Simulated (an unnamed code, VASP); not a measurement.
## Ru: VASP beside the unnamed code

```
CELL_PARAMETERS angstrom
2.68387 0.00000 0.00000
-1.34194 2.32430 0.00000
0.00000 0.00000 23.52864
ATOMIC_POSITIONS crystal
Ru 0.00000 0.00000 0.00127
Ru 0.33333 0.66667 0.09121
Ru 0.00000 0.00000 0.18213
Ru 0.33333 0.66667 0.27166
Ru 0.00000 0.00000 0.36364
Ru 0.66667 0.33333 0.45561
Ru 0.00000 0.00000 0.54515
Ru 0.66667 0.33333 0.63607
Ru 0.00000 0.00000 0.72600
Ru 0.66667 0.33333 0.81640
Ru 0.33333 0.66667 0.91087
```

Alike in both runs: functional PBEsol; k mesh 18 × 18 × 2; occupations gaussian, width 0.1 eV; no spin polarisation.

The unnamed code relaxed the structure, and its values are those at the end. VASP's run is a single point on that final structure, the one shown.

|  | VASP | unnamed code |
| --- | --- | --- |
| version | VASP 6.6.1 | unnamed code |
| potentials or method | VASP PAW PBE potentials, release 64 (Ru_pv) | scalar-relativistic, plane waves, PAW |
| plane-wave cutoff (eV) | 520 | 420 |
| valence electrons in the cell | 154 | 176 |

VASP gave:

| Item | Value |
| --- | --- |
| gap on the k mesh at the Fermi level (eV) | none |
| pressure (GPa) | 0.0 |
| rms of the force components (eV/Å) | 0.004 |

**Question.** Estimate the unnamed code's values.

**Answer.** gap on the k mesh at the Fermi level (eV): none; pressure (GPa): 0.0; rms of the force components (eV/Å): 0.001.

VASP's potentials were made for PBE, not for PBEsol. A gap of «none» marks a metal or a gap that the smearing closes. VASP's potentials hold 154 valence electrons a cell and the unnamed code's 176, so a difference there can come from the potentials and not from the codes.

Cost of the runs:

- unnamed code: 14 min of wall time on 1 thread of an Intel Xeon at 2.5 GHz (Skylake/Cascade Lake), started by `dft run input.yaml --threads 1 --pin off --max-ram 2560MiB --backend cpu --events-out ev --progress --plain --runs-dir out`.

Each run was timed once on a host shared with other jobs, which can slow it. The unnamed code's time covers its whole relaxation, of 6 steps. The unnamed code was a development build.
